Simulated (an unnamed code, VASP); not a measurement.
BaTe: VASP beside the unnamed code

```
CELL_PARAMETERS angstrom
4.94162 0.00000 0.00000
-2.47081 4.27957 0.00000
0.00000 0.00000 16.80183
ATOMIC_POSITIONS crystal
Ba 0.66667 0.33333 0.87714
Ba 0.33333 0.66667 0.12286
Ba 0.33333 0.66667 0.37714
Ba 0.66667 0.33333 0.62286
Te 0.00000 0.00000 0.00000
Te 0.00000 0.00000 0.50000
Te 0.66667 0.33333 0.25000
Te 0.33333 0.66667 0.75000
```

Alike in both runs: task single point; functional PBE; k mesh 3 × 3 × 1; occupations gaussian, width 0.1 eV; no spin polarisation.

|  | VASP | unnamed code |
| --- | --- | --- |
| version | VASP 6.6.1 | unnamed code |
| potentials or method | VASP PAW PBE potentials, release 64 (Ba_sv, Te) | scalar-relativistic, plane waves, PAW |
| plane-wave cutoff (eV) | 520 | 420 |
| valence electrons in the cell | 64 | 104 |

```csv
,VASP,unnamed code,unnamed code less VASP
gap on the k mesh at the Fermi level (eV),1.83,1.90,+0.074
least direct gap on the mesh (eV),2.18,2.22,+0.047
pressure (GPa),0.4,0.1,-0.32
"traceless stress, the component that is largest in VASP (GPa)",-0.10,-0.12,-0.016
```

With one functional, cell and mesh, what is left measures potentials, basis and numerics. VASP's potentials hold 64 valence electrons a cell and the unnamed code's 104, so a difference there can come from the potentials and not from the codes.

The k mesh is coarse, so the values compare programs but aren't converged. Neither program's run includes spin-orbit coupling.

Cost of the runs:

- unnamed code: 3.9 s of wall time on 1 thread of an Arm Neoverse V2, started by `dft run input.yaml --threads 1 --pin off --max-ram 2560MiB --backend cpu --events-out ev --progress --plain --runs-dir out`.

Each time is that of a single run on a host shared with other jobs, which can slow it. A run may also have computed things that aren't shown. The unnamed code was a development build.
